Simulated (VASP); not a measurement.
# Y (Fm-3m) in VASP: further runs

Y is run at these levels: r2SCAN; tasks: single point.

Everything below comes from runs of VASP 6.6.1. Logs are shortened: lines on timing, memory, paths and dates and some standing lists are left out, and cuts for length are marked.

### Step 1. The cell of the first run

The structure is cubic, space group Fm-3m (No. 225). Conventional cell: a = 5.032 Å, b = 5.032 Å, c = 5.032 Å, α = 90.00°, β = 90.00°, γ = 90.00°. Within 4.7 Å of Y (site symmetry m-3m) lie 12 Y at 3.56 Å.

This isn't the form of Y at room conditions, which is hcp.

### Step 2. Single point, r2SCAN, collinear spin (31.85 Å³/atom)

The input, POSCAR:

```
Y
1.0
    0.0000000000      2.5159408216      2.5159408216
    2.5159408216      0.0000000000      2.5159408216
    2.5159408216      2.5159408216      0.0000000000
Y
1
Direct
    0.0000000000      0.0000000000      0.0000000000
```

The input, INCAR.step1:

```
PREC     = Accurate       # precision mode
ENCUT    = 520            # plane-wave cutoff, eV
ISMEAR   = -1             # smearing method
SIGMA    = 0.05           # smearing width, eV
LREAL    = False          # projectors in reciprocal space
LASPH    = True           # aspherical terms in the spheres
NELM     = 150            # most SCF steps
ISPIN    = 2              # spin polarisation
MAGMOM   = 1              # initial moments
LMAXMIX  = 4              # l up to which the mixer works
NBANDS   = 16             # bands
GGA      = PE             # functional
ALGO     = Normal         # electronic algorithm
EDIFF    = 1E-4           # SCF threshold, eV
LWAVE    = True           # write WAVECAR
LCHARG   = False          # write CHGCAR
```

The input, INCAR.step2:

```
PREC     = Accurate       # precision mode
ENCUT    = 520            # plane-wave cutoff, eV
EDIFF    = 1E-6           # SCF threshold, eV
ISMEAR   = -1             # smearing method
SIGMA    = 0.05           # smearing width, eV
LREAL    = False          # projectors in reciprocal space
LASPH    = True           # aspherical terms in the spheres
NELM     = 150            # most SCF steps
ALGO     = Normal         # electronic algorithm
ISIF     = 2              # what is computed and relaxed
LWAVE    = False          # write WAVECAR
LCHARG   = True           # write CHGCAR
ISPIN    = 2              # spin polarisation
MAGMOM   = 1              # initial moments
LORBIT   = 11             # projections on sites
LMAXMIX  = 4              # l up to which the mixer works
METAGGA  = R2SCAN         # meta-GGA
LMIXTAU  = True         
LELF     = True           # ELF
LVHAR    = True         
NBANDS   = 16             # bands
ISTART   = 1
```

The input, KPOINTS:

```
Automatic mesh
0
Gamma
  17 17 17
```

Potentials or basis: VASP PAW PBE potentials, release 64 (Y_sv).

The run is started by

```console
$ cat potpaw_PBE.64/Y_sv/POTCAR > POTCAR
$ cp INCAR.step1 INCAR
$ mpirun -np 1 vasp_std > vasp.out
$ cp INCAR.step2 INCAR
$ mpirun -np 1 vasp_std > vasp.out
```

OUTCAR:

```text
PREC = Accurate
   ENCUT = 520
   EDIFF = 1E-6
   ISMEAR = -1
   LREAL = False
   LASPH = True
   NELM = 150
   ISIF = 2
   ISPIN = 2
   LORBIT = 11
   METAGGA = R2SCAN
   ISTART = 1

 ion  position               nearest neighbor table
   1  0.000  0.000  0.000-

  LATTYP: Found a face centered cubic cell.
 ALAT       =     5.0318816432

  Lattice vectors:

 A1 = (   0.0000000000,   2.5159408216,   2.5159408216)
 A2 = (   2.5159408216,   0.0000000000,   2.5159408216)
 A3 = (   2.5159408216,   2.5159408216,   0.0000000000)

Analysis of symmetry for initial positions (statically):
=====================================================================
 Subroutine PRICEL returns:
 Original cell was already a primitive cell.

 Routine SETGRP: Setting up the symmetry group for a
 face centered cubic supercell.

 Subroutine GETGRP returns: Found 48 space group operations
 (whereof 48 operations were pure point group operations)
 out of a pool of 48 trial point group operations.

The static configuration has the point symmetry O_h .

Analysis of symmetry for dynamics (positions and initial velocities):
=====================================================================
 Subroutine PRICEL returns:
 Original cell was already a primitive cell.

 Routine SETGRP: Setting up the symmetry group for a
 face centered cubic supercell.

 Subroutine GETGRP returns: Found 48 space group operations
 (whereof 48 operations were pure point group operations)
 out of a pool of 48 trial point group operations.

The dynamic configuration has the point symmetry O_h .

Analysis of structural, dynamic, and magnetic symmetry:
=====================================================================
 Subroutine PRICEL returns:
 Original cell was already a primitive cell.

 Routine SETGRP: Setting up the symmetry group for a
 face centered cubic supercell.

 Subroutine GETGRP returns: Found 48 space group operations
 (whereof 48 operations were pure point group operations)
 out of a pool of 48 trial point group operations.

The overall configuration has the point symmetry O_h .

 Subroutine INISYM returns: Found 48 space group operations
 (whereof 48 operations are pure point group operations),
 and found     1 'primitive' translations

----------------------------------------------------------------------------------------

                                     Primitive cell

  volume of cell :      31.8516

  direct lattice vectors                    reciprocal lattice vectors
     0.000000000  2.515940822  2.515940822    -0.198732814  0.198732814  0.198732814
     2.515940822  0.000000000  2.515940822     0.198732814 -0.198732814  0.198732814
     2.515940822  2.515940822  0.000000000     0.198732814  0.198732814 -0.198732814

  length of vectors
     3.558077632  3.558077632  3.558077632     0.344215331  0.344215331  0.344215331

  position of ions in fractional coordinates (direct lattice)
     0.000000000  0.000000000  0.000000000

  ion indices of the primitive-cell ions
   primitive index   ion index
                 1           1

----------------------------------------------------------------------------------------

 KPOINTS: Automatic mesh

Automatic generation of k-mesh.
 Grid dimensions read from file:
 generate k-points for:   17   17   17

 Generating k-lattice:

  Cartesian coordinates                     Fractional coordinates (reciprocal lattice)
    -0.011690166  0.011690166  0.011690166     0.058823529  0.000000000  0.000000000
     0.011690166 -0.011690166  0.011690166     0.000000000  0.058823529  0.000000000
     0.011690166  0.011690166 -0.011690166     0.000000000  0.000000000  0.058823529

  Length of vectors
     0.020247961  0.020247961  0.020247961

  Shift w.r.t. Gamma in fractional coordinates (k-lattice)
     0.000000000  0.000000000  0.000000000

 Subroutine IBZKPT returns following result:
 ===========================================

 Found    165 irreducible k-points:

 Following reciprocal coordinates:
            Coordinates               Weight
  0.000000  0.000000  0.000000      1.000000
  0.058824  0.000000  0.000000      8.000000
  0.117647  0.000000  0.000000      8.000000
  0.176471  0.000000  0.000000      8.000000
  0.235294  0.000000  0.000000      8.000000
  0.294118  0.000000  0.000000      8.000000
[... 16 lines left out ...]
 -0.176471  0.058824  0.000000     24.000000
 -0.117647  0.058824  0.000000     24.000000
 [... further k-points ...]
   k-points           NKPTS =    165   k-points in BZ     NKDIM =    165   number of bands    NBANDS=     16
   number of dos      NEDOS =    301   number of ions     NIONS =      1
   total plane-waves  NPLWV =  21952
   dimension x,y,z NGX =    28 NGY =   28 NGZ =   28
   dimension x,y,z NGXF=    56 NGYF=   56 NGZF=   56
   ions per type =               1
   NGX,Y,Z   is equivalent  to a cutoff of  13.08, 13.08, 13.08 a.u.
   NGXF,Y,Z  is equivalent  to a cutoff of  26.17, 26.17, 26.17 a.u.
 SYSTEM =  unknown system
   PREC   = accura    normal or accurate (medium, high low for compatibility)
   ISTART =      1    job   : 0-new  1-cont  2-samecut
   ICHARG =      0    charge: 1-file 2-atom 10-const
   ISPIN  =      2    spin polarized calculation?
   LNONCOLLINEAR =      F non collinear calculations
   LSORBIT =      F    spin-orbit coupling
   LASPH  =      T    aspherical Exc in radial PAW
   ENCUT  =  520.0 eV  38.22 Ry    6.18 a.u.   6.62  6.62  6.62*2*pi/ulx,y,z
   NELM   =    150;   NELMIN=  2; NELMDL=  0     # of ELM steps
   EDIFF  = 0.1E-05   stopping-criterion for ELM
   LREAL  =      F    real-space projection
   EDIFFG = 0.1E-04   stopping-criterion for IOM
   NSW    =      0    number of steps for IOM
   IBRION =     -1    ionic relax: 0-MD 1-quasi-New 2-CG
   NFREE  =      0    steps in history (QN), initial steepest desc. (CG)
   ISIF   =      2    stress and relaxation
   ISYM   =      2    0-nonsym 1-usesym 2-fastsym
   POTIM  = 0.5000    time-step for ionic-motion
   TEBEG  =    0.0;   TEEND  =   0.0 temperature during run
   PSTRESS=    0.0 pullay stress
   NELECT =      11.0000    total number of electrons
   NUPDOWN=      -1.0000    fix difference up-down
   EMIN   =  10.00;   EMAX   =-10.00  energy-range for DOS
   EFERMI =   0.00;   METHOD = LEGACY
   ISMEAR =    -1;   SIGMA  =   0.05  broadening in eV -4-tet -1-fermi 0-gaus
   EFERMI_NEDOS =   21; number of points for ismear=-14 and -15
   IALGO  =     38    algorithm
   IMIX   =      4    mixing-type and parameters
     AMIX     =   0.40;   BMIX     =  1.00
     AMIX_MAG =   1.60;   BMIX_MAG =  1.00
  volume/ion in A,a.u.               =      31.85       214.95
  Fermi-wavevector in a.u.,A,eV,Ry     =   1.148582  2.170505 17.949355  1.319240
  Thomas-Fermi vector in A             =   2.285256
   LORBIT       =     11    0 simple, 1 ext, 2 COOP (PROOUT), +10 PAW based schemes
   METAGGA = R2SCAN    functional components
   LHFCALC =     F    Hartree Fock is set to
   AEXX    =    0.0000 exact exchange contribution
   IVDW    =     0    specifies the selected vdW correction
   LEPSILON=     F    determine dielectric tensor
   LRPA    =     F    only Hartree local field effects (RPA)
 spin polarized calculation
  energy-cutoff  :      520.00
  volume of cell :       31.85
 maximum number of plane-waves:       881
   NGX = 13   NGY = 13   NGZ = 13

 number of electron      11.0000000 magnetization       0.0000090

 Free energy of the ion-electron system (eV)
  ---------------------------------------------------
  ext. energy  EPLUGINS =         0.00000000
  ---------------------------------------------------
  free energy    TOTEN  =       -20.22143855 eV

  energy without entropy =      -20.20853462  energy(sigma->0) =      -20.21498658

 E-fermi :   3.2492     XC(G=0): -10.2074

 val. band max:        3.2485294630   @ k =  -0.4118   0.1765   0.0000
 cond. band min:       3.2824395631   @ k =   0.4118   0.2353   0.0588
 fundamental gap:      0.0339101001
 Fermi energy:         3.2492047467

 spin component 1

 k-point     1 :       0.0000    0.0000    0.0000
  band No.  band energies     occupation
      1     -40.8734      1.00000
      2     -19.8903      1.00000
      3     -19.8903      1.00000
      4     -19.8903      1.00000
      5      -1.7824      1.00000
      6       5.3217      0.00000
[... 8 lines left out ...]
     15      19.3184      0.00000
     16      25.8130      0.00000

 k-point     2 :       0.0588    0.0000    0.0000
  band No.  band energies     occupation
      1     -40.8708      1.00000
      2     -19.9133      1.00000
      3     -19.8931      1.00000
      4     -19.8931      1.00000
      5      -1.6903      1.00000
      6       5.2047      0.00000
[... 8 lines left out ...]
     15      19.9077      0.00000
     16      24.6714      0.00000
[... 387 lines left out ...]
      5      -0.7593      1.00000
      6       4.3384      0.00000
[... 8 lines left out ...]
     15      19.7136      0.00000
     16      21.8907      0.00000

 k-point    24 :      -0.1176    0.0588    0.0000
  band No.  band energies     occupation
      1     -40.8577      1.00000
      2     -20.0177      1.00000
      3     -19.9220      1.00000
      4     -19.9003      1.00000
      5      -1.2194      1.00000
      6       4.7046      0.00000
[... 8 lines left out ...]
     15      21.0303      0.00000
     16      22.7537      0.00000

 [... further k-points ...]

 spin component 2

 k-point     1 :       0.0000    0.0000    0.0000
  band No.  band energies     occupation
      1     -40.8734      1.00000
      2     -19.8903      1.00000
      3     -19.8903      1.00000
      4     -19.8903      1.00000
      5      -1.7824      1.00000
      6       5.3217      0.00000
[... 8 lines left out ...]
     15      19.3185      0.00000
     16      25.8130      0.00000

 k-point     2 :       0.0588    0.0000    0.0000
  band No.  band energies     occupation
      1     -40.8708      1.00000
      2     -19.9133      1.00000
      3     -19.8931      1.00000
      4     -19.8931      1.00000
      5      -1.6903      1.00000
      6       5.2048      0.00000
[... 8 lines left out ...]
     15      19.9077      0.00000
     16      24.6714      0.00000
[... 387 lines left out ...]
      5      -0.7593      1.00000
      6       4.3384      0.00000
[... 8 lines left out ...]
     15      19.7136      0.00000
     16      21.8907      0.00000

 k-point    24 :      -0.1176    0.0588    0.0000
  band No.  band energies     occupation
      1     -40.8577      1.00000
      2     -20.0177      1.00000
      3     -19.9220      1.00000
      4     -19.9003      1.00000
      5      -1.2194      1.00000
      6       4.7047      0.00000
[... 8 lines left out ...]
     15      21.0303      0.00000
     16      22.7537      0.00000

 [... further k-points ...]

------------------------ aborting loop because EDIFF is reached ----------------------------------------

  FORCE on cell =-STRESS in cart. coord.  units (eV):
  Direction    XX          YY          ZZ          XY          YZ          ZX
  --------------------------------------------------------------------------------------
  -------------------------------------------------------------------------------------
  Total        0.3439571      0.3439571      0.3439571     -0.0000000     -0.0000000      0.0000000
  in kB       17.3014917     17.3014917     17.3014917     -0.0000000     -0.0000000      0.0000000
  external PRESSURE =      17.3014917 kB  Pullay stress =       0.0000000 kB

 VOLUME and BASIS-vectors are now :
 -----------------------------------------------------------------------------
  energy-cutoff  :      520.00
  volume of cell :       31.85
      direct lattice vectors                 reciprocal lattice vectors
     0.000000000  2.515940822  2.515940822    -0.198732814  0.198732814  0.198732814
     2.515940822  0.000000000  2.515940822     0.198732814 -0.198732814  0.198732814
     2.515940822  2.515940822  0.000000000     0.198732814  0.198732814 -0.198732814

 POSITION                                       TOTAL-FORCE (eV/Angst)
 -----------------------------------------------------------------------------------
      0.00000      0.00000      0.00000         0.000000      0.000000      0.000000
 -----------------------------------------------------------------------------------
    total drift:                               -0.000000     -0.000000     -0.000000

  FREE ENERGIE OF THE ION-ELECTRON SYSTEM (eV)
  ---------------------------------------------------
  free  energy   TOTEN  =       -20.2214385458 eV

  energy  without entropy=      -20.2085346197  energy(sigma->0) =      -20.21498658

 total charge

# of ion       s       p       d       f       tot
--------------------------------------------------
    1        2.274   6.246   0.930   0.007   9.457

 magnetization (x)

# of ion       s       p       d       f       tot
--------------------------------------------------
    1       -0.000   0.000   0.000   0.000   0.000
```

Run time: 7.4 min. Hardware: 1 thread of AMD EPYC 9R45 (Zen 5), shared host; peak memory 0.27 GiB.

What came out:

* Free energy: -20.2214 eV
* Pressure: 1.7 GPa
* Net moment: 0.00 μB per cell
* Valence electrons inside the program's atomic spheres: Y 9.46

Caveat: the PAW data sets were made with another functional, which shifts forces and pressure a little.

### Step 3. Single point, r2SCAN, collinear spin (33.18 Å³/atom)

This run uses another cell than the first one, of 33.18 Å³/atom.

The input, POSCAR:

```
Y
1.0
    0.0000000000      2.5504100475      2.5504100475
    2.5504100475      0.0000000000      2.5504100475
    2.5504100475      2.5504100475      0.0000000000
Y
1
Direct
    0.0000000000      0.0000000000      0.0000000000
```

The input, INCAR.step1:

```
ALGO = Normal ; EDIFF = 1E-4
ENCUT = 520 ; GGA = PE
ISMEAR = -1 ; ISPIN = 2
LASPH = T ; LCHARG = F
LMAXMIX = 4 ; LREAL = F
LWAVE = T ; MAGMOM = 1
NBANDS = 16 ; NELM = 150
PREC = Accurate ; SIGMA = 0.05
```

The input, INCAR.step2:

```
ALGO = Normal ; EDIFF = 1E-7
ENCUT = 520 ; ISIF = 2
ISMEAR = -1 ; ISPIN = 2
ISTART = 1 ; LASPH = T
LCHARG = F ; LMAXMIX = 4
LMIXTAU = T ; LORBIT = 11
LREAL = F ; LWAVE = F
MAGMOM = 1 ; METAGGA = R2SCAN
NBANDS = 16 ; NELM = 150
PREC = Accurate ; SIGMA = 0.05
```

The input, KPOINTS:

```
k-points
0
Gamma
  12 12 12
```

Potentials or basis: VASP PAW PBE potentials, release 64 (Y_sv).

The run is started by

```console
$ cat potpaw_PBE.64/Y_sv/POTCAR > POTCAR
$ cp INCAR.step1 INCAR
$ mpirun -np 1 vasp_std > vasp.out
$ cp INCAR.step2 INCAR
$ mpirun -np 1 vasp_std > vasp.out
```

Run time: 3 min. Hardware: 1 thread of Intel Xeon 6975P-C (Granite Rapids), shared host; peak memory 0.24 GiB.

It converged, with:

```yaml
Free_energy: -20.2283 eV
Pressure: 0.1 GPa
Net_moment: 0.00 μB per cell
Valence_electrons_inside_the_program's_atomic_spheres: Y 9.40
```

Levels at points of the mesh, in eV from the Fermi level:
Spin up:
| k point | band 1 | band 2 | band 3 | band 4 | band 5 | band 6 | band 7 | band 8 | band 9 | band 10 |
| --- | --- | --- | --- | --- | --- | --- | --- | --- | --- | --- |
| (0.00, 0.00, 0.00) | -44.23 | -23.28 | -23.28 | -23.28 | -4.97 | 2.03 | 2.03 | 2.03 | 4.12 | 4.12 |
| (0.50, 0.00, 0.00) | -44.16 | -23.84 | -23.35 | -23.35 | -1.98 | 0.39 | 1.85 | 1.85 | 5.54 | 5.54 |
| (0.50, 0.50, 0.00) | -44.14 | -23.80 | -23.47 | -23.47 | -1.76 | -0.81 | 1.94 | 5.58 | 5.94 | 5.94 |
Spin down:
| k point | band 1 | band 2 | band 3 | band 4 | band 5 | band 6 | band 7 | band 8 | band 9 | band 10 |
| --- | --- | --- | --- | --- | --- | --- | --- | --- | --- | --- |
| (0.00, 0.00, 0.00) | -44.23 | -23.28 | -23.28 | -23.28 | -4.97 | 2.03 | 2.03 | 2.03 | 4.12 | 4.12 |
| (0.50, 0.00, 0.00) | -44.16 | -23.84 | -23.35 | -23.35 | -1.98 | 0.39 | 1.85 | 1.85 | 5.54 | 5.54 |
| (0.50, 0.50, 0.00) | -44.14 | -23.80 | -23.47 | -23.47 | -1.76 | -0.81 | 1.94 | 5.58 | 5.94 | 5.94 |

Caveat: the PAW data sets were made with another functional, which shifts forces and pressure a little.

### Step 4. Single point, r2SCAN, collinear spin (34.51 Å³/atom)

This run uses another cell than the first one, of 34.51 Å³/atom.

The input, POSCAR:

```
Y
1.0
    0.0000000000      2.5839719233      2.5839719233
    2.5839719233      0.0000000000      2.5839719233
    2.5839719233      2.5839719233      0.0000000000
Y
1
Direct
    0.0000000000      0.0000000000      0.0000000000
```

The input, INCAR.step1:

```
  ALGO = Normal
  EDIFF = 1E-4
  ENCUT = 520
  GGA = PE
  ISMEAR = -1
  ISPIN = 2
  LASPH = T
  LCHARG = F
  LMAXMIX = 4
  LREAL = F
  LWAVE = T
  MAGMOM = 1
  NBANDS = 16
  NELM = 150
  PREC = Accurate
  SIGMA = 0.05
```

The input, INCAR.step2:

```
  ALGO = Normal
  EDIFF = 1E-6
  ENCUT = 520
  ISIF = 2
  ISMEAR = -1
  ISPIN = 2
  ISTART = 1
  LASPH = T
  LCHARG = T
  LELF = T
  LMAXMIX = 4
  LMIXTAU = T
  LORBIT = 11
  LREAL = F
  LVHAR = T
  LWAVE = F
  MAGMOM = 1
  METAGGA = R2SCAN
  NBANDS = 16
  NELM = 150
  PREC = Accurate
  SIGMA = 0.05
```

KPOINTS is that of step 3.

The run is started by

```console
$ cat potpaw_PBE.64/Y_sv/POTCAR > POTCAR
$ cp INCAR.step1 INCAR
$ mpirun -np 1 vasp_std > vasp.out
$ cp INCAR.step2 INCAR
$ mpirun -np 1 vasp_std > vasp.out
```

Wall time 2.4 min (1 thread of Intel Xeon 6975P-C (Granite Rapids), shared host); peak memory 0.23 GiB.

The run converged. Its results:

* Free energy: -20.2237 eV
* Pressure: -1.2 GPa
* Net moment: 0.00 μB per cell
* Valence electrons inside the program's atomic spheres: Y 9.35

Levels at points of the mesh, in eV from the Fermi level:
Spin up:
```tsv
k point	band 3	band 4	band 5	band 6	band 7	band 8
(0.00, 0.00, 0.00)	-23.41	-23.41	-4.91	1.98	1.98	1.98
(0.50, 0.00, 0.00)	-23.47	-23.47	-1.93	0.29	1.82	1.82
(0.50, 0.50, 0.00)	-23.58	-23.58	-1.66	-0.73	1.78	5.36
```
Spin down:
| k point | band 1 | band 2 | band 3 | band 4 | band 5 | band 6 | band 7 | band 8 | band 9 | band 10 |
| --- | --- | --- | --- | --- | --- | --- | --- | --- | --- | --- |
| (0.00, 0.00, 0.00) | -44.34 | -23.40 | -23.40 | -23.40 | -4.91 | 1.98 | 1.98 | 1.98 | 3.98 | 3.98 |
| (0.50, 0.00, 0.00) | -44.28 | -23.90 | -23.47 | -23.47 | -1.93 | 0.29 | 1.82 | 1.82 | 5.33 | 5.33 |
| (0.50, 0.50, 0.00) | -44.26 | -23.86 | -23.58 | -23.58 | -1.66 | -0.73 | 1.78 | 5.36 | 5.71 | 5.71 |

Caveat: the PAW data sets were made with another functional, which shifts forces and pressure a little.

### Step 5. Overview

| cell | k mesh | gap on the mesh (eV) | pressure (GPa) | moment (μB) |
| --- | --- | --- | --- | --- |
| a = 3.558 Å, angles 60.0°, 1 atom | 17 × 17 × 17 | none | 1.7 | 0.00 |
| a = 3.607 Å, angles 60.0°, 1 atom | 12 × 12 × 12 | none | 0.1 | 0.00 |
| a = 3.654 Å, angles 60.0°, 1 atom | 12 × 12 × 12 | none | -1.2 | 0.00 |

Alike in all rows: task single point; level r2SCAN; potentials or basis VASP PAW PBE potentials, release 64 (Y_sv); spin collinear; cutoff (eV) 520; smearing fermi-dirac 0.05 eV.

Caveats: the PAW data sets were made with another functional, which shifts forces and pressure a little.

Total energies depend on the potentials used, so only differences within one code and one set of settings carry meaning.

The gap in the log of VASP goes by the Fermi energy; the results here count the filled bands.